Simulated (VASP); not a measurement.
Here is a VASP 6.6.1 calculation.

File INCAR:

```
PREC = Accurate ; ENCUT = 400
EDIFF = 1E-6 ; ISMEAR = 0
SIGMA = 0.04 ; LREAL = False
LASPH = True ; NELM = 120
ALGO = Normal ; ISIF = 2
LWAVE = False ; LCHARG = False
LDIPOL = True ; IDIPOL = 3
DIPOL = 0.5 0.5 0.500 ; GGA = PS
NBANDS = 35 ; GGA_COMPAT = False
NELMDL = -8
```

Contents of KPOINTS:

```
Automatic mesh
0
Gamma
  12 12 1
```

File POSCAR:

```
Te4MoW
1.0
    3.4932098299      0.0000000000      0.0000000000
   -1.7466049150      3.0252084534      0.0000000000
    0.0000000000      0.0000000000     25.8600000000
Te Mo W
4 1 1
Direct
    0.6666666667      0.3333333333      0.2948358732
    0.6666666667      0.3333333333      0.4343411158
    0.3333333333      0.6666666667      0.5649015293
    0.3333333333      0.6666666667      0.7051411519
    0.3333333333      0.6666666667      0.3645026359
    0.6666666667      0.3333333333      0.6351176011
```

Potentials or basis: VASP PAW PBE potentials, release 64 (Te, Mo_sv, W_sv).

Run with:

```bash
$ cat potpaw_PBE.64/Te/POTCAR potpaw_PBE.64/Mo_sv/POTCAR potpaw_PBE.64/W_sv/POTCAR > POTCAR
$ mpirun -np 1 vasp_std > vasp.out
```

**Question.** Estimate the largest force.

**Answer.** 0.039 eV/Å.

**Question.** What does it give for the band gap on the k mesh?

**Answer.** 1.02 eV (least direct gap 1.05 eV).

Forces on the atoms (eV/Å):
```
Te   0.000  0.000 -0.033
Te   0.000  0.000  0.031
Te   0.000  0.000 -0.038
Te   0.000  0.000  0.039
Mo   0.000  0.000  0.000
W    0.000  0.000  0.001
```

Caveat: the PAW data sets were made with another functional, which shifts forces and pressure a little; spin-orbit coupling is left out, which moves the levels of the heavy elements.

Time and hardware: the PBEsol single point behind this (6 atoms in its input) took 5.9 min of wall time on one MPI rank of Intel Xeon (Emerald Rapids). The host was shared with other jobs.
